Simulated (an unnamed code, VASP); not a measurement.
**One calculation of Ga, two programs**

```
CELL_PARAMETERS angstrom
1.49065 -4.07950 0.02615
1.40935 4.05050 -0.05515
-0.03170 -0.03170 3.17000
ATOMIC_POSITIONS crystal
Ga 0.86700 0.13300 0.25000
Ga 0.13300 0.86700 0.75000
```

Change from the starting cell: equal xy, yz and zx shear strains of -2 %, crystal datasets.

Alike in both runs: task electric field gradients; functional LDA; k mesh 12 × 12 × 10; occupations fermi-dirac, width 0.08 eV; no spin polarisation.

```csv
,VASP,unnamed code
version,VASP 6.6.1,unnamed code
potentials or method,"VASP PAW LDA potentials, release 64 (Ga_d), cutoff 520 eV","all-electron PAW with datasets made for the crystal, scalar-relativistic"
```

|  | VASP | unnamed code | unnamed code less VASP |
| --- | --- | --- | --- |
| pressure (GPa) | -3.7 | -3.8 | -0.05 |
| traceless stress, the component that is largest in VASP (GPa) | -2.01 | -2.00 | +0.011 |
| rms of the force components (eV/Å) | 0.106 | 0.104 | -0.0017 |
| size of Vzz on the site where it differs most (V/Å²) | 27.9 | 28.6 | +0.71 |

LDA's correlation is that of Perdew and Zunger in VASP and of Perdew and Wang (1992) in the unnamed code. Atom by atom the forces differ by 0.002 eV/Å (rms over components). The unnamed code ran all-electron here, and VASP with PAW potentials.

Time and hardware:

|  | VASP | unnamed code |
| --- | --- | --- |
| wall time | not given | 96 s |
| run on | 1 core | 1 thread |
| processor | AMD EPYC (Zen 3) | Arm Neoverse V1 |
| launch command | `mpirun -np 1 vasp_std > vasp.out` | `dft run input.yaml --threads 1 --pin off --max-ram 3072MiB --backend cpu --events-out ev --progress --plain --runs-dir out` |

Each time is that of a single run on a host shared with other jobs, which can slow it. A time includes anything else that the run computed. The unnamed code was a development build. These times show the scale of the cost.
